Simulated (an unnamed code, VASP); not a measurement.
**TiO2 in VASP and in the unnamed code**

POSCAR

```
TiO2
1.0
    2.9725861984      0.0000000000      0.0000000000
   -1.4862930992      2.5743351627      0.0000000000
    0.0000000000      0.0000000000     28.9589108368
Ti O
1 2
Direct
    0.0000000000      0.0000000000      0.3107851691
    0.3333333333      0.6666666667      0.3437672042
    0.6666666667      0.3333333333      0.2778031339
```

File INCAR.step1:

```
SYSTEM = TiO2
PREC = Accurate
ENCUT = 520
ISMEAR = 0
SIGMA = 0.01
LREAL = .FALSE.
LASPH = .TRUE.
NELM = 80
LDIPOL = .TRUE.
IDIPOL = 3
DIPOL = 0.5 0.5 0.311
NBANDS = 19
GGA = PE
ALGO = Normal
EDIFF = 1E-4
LWAVE = .TRUE.
LCHARG = .FALSE.
```

Contents of INCAR.step2:

```
SYSTEM = TiO2
PREC = Accurate
ENCUT = 520
EDIFF = 1E-6
ISMEAR = 0
SIGMA = 0.01
LREAL = .FALSE.
LASPH = .TRUE.
NELM = 80
ALGO = Normal
ISIF = 2
LWAVE = .FALSE.
LCHARG = .TRUE.
LDIPOL = .TRUE.
IDIPOL = 3
DIPOL = 0.5 0.5 0.311
METAGGA = R2SCAN
LMIXTAU = .TRUE.
LELF = .TRUE.
LVHAR = .TRUE.
LVACPOTAV = .TRUE.
NBANDS = 19
ISTART = 1
```

KPOINTS

```
regular mesh
0
G
  9 9 1
  0 0 0
```

Input for the unnamed code:

```yaml
crystal:
  lattice:
    - [2.9725861984, 0.0, 0.0]
    - [-1.4862930992, 2.5743351627, 0.0]
    - [0.0, 0.0, 28.9589108368]
  atoms:
    - { symbol: Ti, position: [0.0, 0.0, 0.3107851691] }
    - { symbol: O, position: [0.3333333333, 0.6666666667, 0.3437672042] }
    - { symbol: O, position: [0.6666666667, 0.3333333333, 0.2778031339] }
  periodic: [true, true, false]
kpoints:
  mp_grid: { grid: [9, 9, 1] }
hamiltonian:
  xc: r2scan
scf:
  occupations: { method: fixed }
output:
  optics:
    e_range: [0, 16]
    de: 0.05
    sigma: 0.1
    bands: { spectra_wanted_up_to: 16 }
```

Alike in both runs: task single point; functional r2SCAN; k mesh 9 × 9 × 1; no spin polarisation.

|  | VASP | unnamed code |
| --- | --- | --- |
| version | VASP 6.6.1 | unnamed code |
| potentials or method | VASP PAW PBE potentials, release 64 (Ti_sv, O) | plane waves, PAW |
| plane-wave cutoff (eV) | 520 | 500 |
| occupations | gaussian, width 0.01 eV | fixed |
| valence electrons in the cell | 24 | 24 |

|  | VASP | unnamed code | unnamed code less VASP |
| --- | --- | --- | --- |
| gap on the k mesh at the Fermi level (eV) | 3.21 | 3.18 | -0.025 |

VASP's potentials were made for PBE, not for r2SCAN.

Cost of the runs:

|  | VASP | unnamed code |
| --- | --- | --- |
| wall time | not given | 16 s |
| run on | 1 core | 4 threads |
| processor | Intel Xeon Platinum 8259CL (Skylake/Cascade Lake) | Arm Neoverse V2 |
| launch command | `mpirun -np 1 vasp_std > vasp.out` | `dft run input.yaml --threads 4 --pin off --max-ram 5529MiB --backend cpu --events-out ev --progress --plain --runs-dir out` |

Each run was timed once on a host shared with other jobs, which can slow it. A run may also have computed things that aren't shown. The unnamed code was a development build. These times show the scale of the cost.
